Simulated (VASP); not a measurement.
Ge4I:

```
Ge I
1.0
     4.49726    0.00000    0.00000
     0.00000    4.49726    0.00000
     0.00000    0.00000    6.36009
Ge I
4 1
Cartesian
  2.2486 0.0000 1.5900
  0.0000 2.2486 4.7701
  2.2486 0.0000 4.7701
  0.0000 2.2486 1.5900
  0.0000 0.0000 0.0000
```

This cell differs from its parent crystal: atoms taken out.

| Quantity | Value |
| --- | --- |
| Program | VASP 6.6.1 |
| Task | relaxation of cell and atoms |
| Functional | PBE |
| Potentials or basis | VASP PAW PBE potentials, release 64 (Ge_d, I) |
| Cutoff | 600 eV |
| k mesh | 4 × 4 × 4 |
| Occupations | gaussian, width 0.1 eV |
| Spin | no spin polarisation |

At the start: pressure 5.9 GPa; volume 25.73 Å³/atom.

Problem. Where does the relaxation end?

Solution. Over 34 steps the energy falls by 770.4 meV/atom and the volume is 24.64 Å³/atom (-4.2 %); space group P4/mmm (No. 123, to 0.1 Å) before and after.

Step by step:
```
step  energy change (eV)  largest force (eV/Å)  pressure (GPa)  volume (Å³)
   1              0.0000                1.3126            5.85       128.64
   2             -0.5185                0.9340           -1.19       146.92
   3             -0.5263                0.8763           -1.93       149.59
   4             -0.7855                0.9938           -2.02       147.03
   5             -1.3335                0.1907            0.06       139.44
   6             -1.6965                0.1370           -0.30       137.38
   7             -2.1841                0.6539            0.06       133.90
   8             -2.1293                3.8786            5.41       125.10
   9             -2.3048                2.0904            2.19       129.75
  10             -2.3411                2.1196            2.13       129.65
  11             -2.4493                2.2179            2.12       129.29
  12             -2.6518                2.4621            2.15       128.39
  13             -2.7332                3.1227            3.99       125.87
  14             -2.9634                2.7421            3.20       126.52
  15             -3.4163                1.4504            1.55       128.25
  16             -3.7112                0.0305            0.55       130.71
  17             -3.7273                0.2008            0.64       130.36
  18             -3.7273                0.2446            0.56       130.30
  19             -3.7297                0.2525            0.44       130.52
  20             -3.7342                0.2769            0.06       131.18
  21             -3.7320                0.3189           -0.63       132.49
  22             -3.7349                0.2965           -0.28       131.72
  23             -3.7405                0.2499           -0.43       131.76
  24             -3.7521                0.1249           -0.69       131.88
  25             -3.7565                0.0482           -1.30       132.14
  26             -3.7627                0.0455           -1.18       131.50
  27             -3.7805                0.0374           -0.93       129.60
  28             -3.8098                0.0429           -0.20       125.84
  29             -3.7949                0.1526            2.08       118.45
  30             -3.8196                0.0680            0.53       123.40
  31             -3.8410                0.0449            0.58       122.67
  32             -3.8485                0.0293            0.63       122.12
  33             -3.8489                0.0277            0.60       121.96
  34             -3.8519                0.0247            0.17       123.20
```

Final structure:
```xyz
5
Lattice="3.8183 0.0000 0.0000 0.0000 3.8183 0.0000 0.0000 0.0000 8.4503" Properties=species:S:1:pos:R:3 pbc="T T T"
Ge    1.9091    0.0000    2.8498
Ge    0.0000    1.9091    5.6005
Ge    1.9091    0.0000    5.6005
Ge    0.0000    1.9091    2.8498
I     0.0000    0.0000    0.0000
```

Caveat: the cell differs from its parent crystal (atoms taken out); a cell axis changed by over 15 % at a fixed basis, so the end point is rough; an odd number of electrons without spin polarisation forces a metal; a magnetic or distorted state may lie lower.

Time and hardware: the PBE cell relaxation behind this (5 atoms in its input) needed 15 min (wall time) on one MPI rank of Intel Xeon 6975P-C (Granite Rapids). Launch command: `mpirun -np 1 vasp_std > vasp.out`. The host was shared with other jobs.
